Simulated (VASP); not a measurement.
# MgSe (I-4m2) in VASP: notebook, part 2 of 2

VASP 6.6.1. Earlier steps stand in the parts before.

## (3) Single point, r2SCAN (uniaxial z strain -2.0%)

Contents of POSCAR:

```
MgSe
1.0
    0.0000000000      2.9735414862      2.9140706565
    2.9735414862      0.0000000000      2.9140706565
    2.9735414862      2.9735414862      0.0000000000
Mg Se
1 1
Direct
    0.0000000000      0.0000000000      0.0000000000
    0.2500000000      0.2500000000      0.2500000000
```

Contents of INCAR.step1:

```
PREC = Accurate
ENCUT = 660
ISMEAR = 0
SIGMA = 0.01
LREAL = False
LASPH = True
NELM = 120
NBANDS = 11
GGA = PE
ALGO = Normal
EDIFF = 1E-5
LWAVE = True
LCHARG = False
GGA_COMPAT = False
```

Contents of INCAR.step2:

```
PREC = Accurate
ENCUT = 660
EDIFF = 1E-6
ISMEAR = 0
SIGMA = 0.01
LREAL = False
LASPH = True
NELM = 120
ALGO = Normal
ISIF = 2
LWAVE = False
LCHARG = False
METAGGA = R2SCAN
LMIXTAU = True
NBANDS = 11
ISTART = 1
GGA_COMPAT = False
```

Contents of KPOINTS:

```
regular mesh
0
Gamma
  8 8 8
```

Potentials or basis: VASP PAW PBE potentials, release 64 (Mg, Se).

The run is started by

```bash
cat potpaw_PBE.64/Mg/POTCAR potpaw_PBE.64/Se/POTCAR > POTCAR
cp INCAR.step1 INCAR
mpirun -np 1 vasp_std > vasp.out
cp INCAR.step2 INCAR
mpirun -np 1 vasp_std > vasp.out
```

OUTCAR:

```text
PREC = Accurate
   ENCUT = 660
   EDIFF = 1E-6
   ISMEAR = 0
   LREAL = False
   LASPH = True
   NELM = 120
   ISIF = 2
   METAGGA = R2SCAN
   ISTART = 1

 ion  position               nearest neighbor table
   1  0.000  0.000  0.000-   2 2.56   2 2.56   2 2.56   2 2.56
   2  0.250  0.250  0.250-   1 2.56   1 2.56   1 2.56   1 2.56

  LATTYP: Found a body centered tetragonal cell.
 ALAT       =     4.2052226981
 C/A-ratio  =     1.3859292911

  Lattice vectors:

 A1 = (   0.0000000000,  -2.9735414862,  -2.9140706565)
 A2 = (   0.0000000000,   2.9735414862,  -2.9140706565)
 A3 = (   2.9735414862,   0.0000000000,   2.9140706565)

Analysis of symmetry for initial positions (statically):
=====================================================================
 Subroutine PRICEL returns:
 Original cell was already a primitive cell.

 Routine SETGRP: Setting up the symmetry group for a
 body centered tetragonal supercell.

 Subroutine GETGRP returns: Found  8 space group operations
 (whereof  8 operations were pure point group operations)
 out of a pool of 16 trial point group operations.

The static configuration has the point symmetry D_2d.

Analysis of symmetry for dynamics (positions and initial velocities):
=====================================================================
 Subroutine PRICEL returns:
 Original cell was already a primitive cell.

 Routine SETGRP: Setting up the symmetry group for a
 body centered tetragonal supercell.

 Subroutine GETGRP returns: Found  8 space group operations
 (whereof  8 operations were pure point group operations)
 out of a pool of 16 trial point group operations.

The dynamic configuration has the point symmetry D_2d.

 Subroutine INISYM returns: Found  8 space group operations
 (whereof  8 operations are pure point group operations),
 and found     1 'primitive' translations

----------------------------------------------------------------------------------------

                                     Primitive cell

[... 118 lines left out ...]
   IVDW    =     0    specifies the selected vdW correction
   LEPSILON=     F    determine dielectric tensor
   LRPA    =     F    only Hartree local field effects (RPA)
 non-spin polarized calculation
 Gauss-broadening in eV      SIGMA  =   0.01
  energy-cutoff  :      660.00
  volume of cell :       51.53
 maximum number of plane-waves:      2016
   NGX = 17   NGY = 17   NGZ = 17

 number of electron       8.0000000 magnetization

 Free energy of the ion-electron system (eV)
  ---------------------------------------------------
  ext. energy  EPLUGINS =         0.00000000
  ---------------------------------------------------
  free energy    TOTEN  =       -21.39689250 eV

  energy without entropy =      -21.39689250  energy(sigma->0) =      -21.39689250

 E-fermi :   0.5954     XC(G=0):  -8.6157

 val. band max:        0.5135807065   @ k =   0.0000   0.0000   0.0000
 cond. band min:       3.8890644347   @ k =   0.0000   0.0000   0.0000
 fundamental gap:      3.3754837282
 Fermi energy:         0.5953828205

 k-point     1 :       0.0000    0.0000    0.0000
  band No.  band energies     occupation
      1     -11.5920      2.00000
      2       0.4581      2.00000
      3       0.4581      2.00000
      4       0.5136      2.00000
      5       3.8891      0.00000
      6       8.2954      0.00000
      7       8.2954      0.00000
      8       8.3026      0.00000
      9      11.2887      0.00000
     10      11.6267      0.00000
     11      13.2470      0.00000
[... 309 lines left out ...]
 k-point    24 :       0.3750   -0.0000    0.1250
  band No.  band energies     occupation
      1     -11.1081      2.00000
      2      -2.1337      2.00000
      3      -0.1248      2.00000
      4      -0.0020      2.00000
      5       5.9668      0.00000
      6       7.5555      0.00000
      7       8.6061      0.00000
      8       8.9185      0.00000
      9      11.3045      0.00000
     10      12.8590      0.00000
     11      13.1474      0.00000

 [... further k-points ...]

------------------------ aborting loop because EDIFF is reached ----------------------------------------

  FORCE on cell =-STRESS in cart. coord.  units (eV):
  Direction    XX          YY          ZZ          XY          YZ          ZX
  --------------------------------------------------------------------------------------
  -------------------------------------------------------------------------------------
  Total        0.2303009      0.2303009      0.3468536      0.0000000     -0.0000000      0.0000000
  in kB        7.1602500      7.1602500     10.7839722      0.0000000     -0.0000000      0.0000000
  external PRESSURE =       8.3681574 kB  Pullay stress =       0.0000000 kB

 VOLUME and BASIS-vectors are now :
 -----------------------------------------------------------------------------
  energy-cutoff  :      660.00
  volume of cell :       51.53
      direct lattice vectors                 reciprocal lattice vectors
     0.000000000  2.973541486  2.914070656    -0.168149663  0.168149663  0.171581289
     2.973541486  0.000000000  2.914070656     0.168149663 -0.168149663  0.171581289
     2.973541486  2.973541486  0.000000000     0.168149663  0.168149663 -0.171581289

 POSITION                                       TOTAL-FORCE (eV/Angst)
 -----------------------------------------------------------------------------------
      0.00000      0.00000      0.00000        -0.000000     -0.000000      0.000000
      1.48677      1.48677      1.45704         0.000000      0.000000      0.000000
 -----------------------------------------------------------------------------------
    total drift:                                0.000000      0.000000      0.000000

  FREE ENERGIE OF THE ION-ELECTRON SYSTEM (eV)
  ---------------------------------------------------
  free  energy   TOTEN  =       -21.3968924958 eV

  energy  without entropy=      -21.3968924958  energy(sigma->0) =      -21.39689250
```

OUTCAR.step1:

```text
PREC = Accurate
   ENCUT = 660
   ISMEAR = 0
   LREAL = False
   LASPH = True
[... 558 lines left out ...]
      0.00000      0.00000      0.00000         0.000000      0.000000      0.000000
      1.48677      1.48677      1.45704        -0.000000     -0.000000      0.000000
 -----------------------------------------------------------------------------------
    total drift:                                0.000000      0.000000      0.000000

  FREE ENERGIE OF THE ION-ELECTRON SYSTEM (eV)
  ---------------------------------------------------
  free  energy   TOTEN  =        -7.5047483749 eV

  energy  without entropy=       -7.5047483749  energy(sigma->0) =       -7.50474837
```

OSZICAR.step1:

```text
N       E                     dE             d eps       ncg     rms          rms(c)
DAV:   1     0.292467807549E+02    0.29247E+02   -0.37004E+03  1298   0.684E+02
DAV:   2    -0.562891745150E+01   -0.34876E+02   -0.32926E+02  1578   0.104E+02
DAV:   3    -0.783692915240E+01   -0.22080E+01   -0.22044E+01  1609   0.281E+01
DAV:   4    -0.785298971025E+01   -0.16061E-01   -0.16060E-01  1531   0.285E+00
DAV:   5    -0.785312453496E+01   -0.13482E-03   -0.13482E-03  1619   0.261E-01    0.302E+00
DAV:   6    -0.753437341104E+01    0.31875E+00   -0.65932E-01  1403   0.290E+00    0.184E+00
DAV:   7    -0.749950580636E+01    0.34868E-01   -0.25590E-01  1508   0.195E+00    0.103E+00
DAV:   8    -0.750486759395E+01   -0.53618E-02   -0.14053E-02  1457   0.624E-01    0.370E-01
DAV:   9    -0.750463098397E+01    0.23661E-03   -0.50168E-04  1541   0.109E-01    0.192E-01
DAV:  10    -0.750473925268E+01   -0.10827E-03   -0.49319E-04  1418   0.944E-02    0.270E-02
DAV:  11    -0.750474837489E+01   -0.91222E-05   -0.59632E-05  1535   0.306E-02
   1 F= -.75047484E+01 E0= -.75047484E+01  d E =-.276417E-33
```

Run time: 82 s. Hardware: 1 thread of Intel Xeon 6975P-C (Granite Rapids), shared host; peak memory 0.25 GiB.

Results:

```
Free energy            : -21.3969 eV
Pressure               : 0.8 GPa
Band gap on the k mesh : 3.38 eV
```

Caveat: the cell differs from its parent crystal (uniaxial z strain -2.0%); the PAW data sets were made with another functional, which shifts forces and pressure a little. A k mesh can miss the band edges.

## (4) Single point, r2SCAN (uniaxial z strain -1.0%)

Contents of POSCAR:

```
MgSe
1.0
    0.0000000000      2.9735414862      2.9438060713
    2.9735414862      0.0000000000      2.9438060713
    2.9735414862      2.9735414862      0.0000000000
Mg Se
1 1
Direct
    0.0000000000      0.0000000000      0.0000000000
    0.2500000000      0.2500000000      0.2500000000
```

Contents of INCAR.step1:

```
ALGO = Normal
EDIFF = 1E-5
ENCUT = 660
GGA = PE
GGA_COMPAT = False
ISMEAR = 0
LASPH = True
LCHARG = False
LREAL = False
LWAVE = True
NBANDS = 11
NELM = 120
PREC = Accurate
SIGMA = 0.01
```

Contents of INCAR.step2:

```
ALGO = Normal
EDIFF = 1E-6
ENCUT = 660
GGA_COMPAT = False
ISIF = 2
ISMEAR = 0
ISTART = 1
LASPH = True
LCHARG = False
LMIXTAU = True
LREAL = False
LWAVE = False
METAGGA = R2SCAN
NBANDS = 11
NELM = 120
PREC = Accurate
SIGMA = 0.01
```

Contents of KPOINTS:

```
k-points
0
Gamma
  8 8 8
```

The run is started by

```bash
cat potpaw_PBE.64/Mg/POTCAR potpaw_PBE.64/Se/POTCAR > POTCAR
cp INCAR.step1 INCAR
mpirun -np 1 vasp_std > vasp.out
cp INCAR.step2 INCAR
mpirun -np 1 vasp_std > vasp.out
```

It took 80 s on 1 thread of Intel Xeon 6975P-C (Granite Rapids), shared host; peak memory 0.25 GiB.

The run converged. Its results:

- Free energy: -21.3994 eV
- Pressure: 0.3 GPa
- Band gap on the k mesh: 3.35 eV

Stress tensor (GPa, compression positive):
```
0.23 0.00 0.00
0.00 0.23 0.00
0.00 0.00 0.42
```

Levels at points of the mesh, in eV from the valence-band top:
```tsv
k point	band 1	band 2	band 3	band 4	band 5	band 6	band 7	band 8
(0.00, 0.00, 0.00)	-12.05	-0.03	-0.03	0.00	3.35	7.77	7.77	7.78
(0.50, 0.00, 0.00)	-11.46	-3.26	-0.42	-0.36	4.92	7.47	7.57	8.82
(0.50, 0.50, 0.00)	-11.26	-2.94	-1.18	-1.18	3.84	5.45	11.79	12.25
(0.50, 0.00, 0.50)	-11.27	-2.99	-1.14	-1.13	3.87	5.53	11.68	12.18
```

Caveat: the cell differs from its parent crystal (uniaxial z strain -1.0%); the PAW data sets were made with another functional, which shifts forces and pressure a little. A k mesh can miss the band edges.

## (5) Overview

| level | cell | cutoff (eV) | smearing | gap on the mesh (eV) | pressure (GPa) |
| --- | --- | --- | --- | --- | --- |
| PBE | a = 4.290, b = 4.290, c = 4.205 Å, angles 60.7, 60.7, 58.7°, 2 atoms | 600 | fermi-dirac 0.02 eV | 2.43 | -0.7 |
| r2SCAN | a = 4.163, b = 4.163, c = 4.205 Å, angles 59.7, 59.7, 60.7°, 2 atoms | 660 | gaussian 0.01 eV | 3.38 | 0.8 |
| r2SCAN | a = 4.184, b = 4.184, c = 4.205 Å, angles 59.8, 59.8, 60.3°, 2 atoms | 660 | gaussian 0.01 eV | 3.35 | 0.3 |

Alike in all rows: task single point; potentials or basis VASP PAW PBE potentials, release 64 (Mg, Se); no spin polarisation; k mesh 8 × 8 × 8.

Caveats: the PAW data sets were made with another functional, which shifts forces and pressure a little (at least some runs).

Total energies depend on the potentials used, so only differences within one code and one set of settings carry meaning.
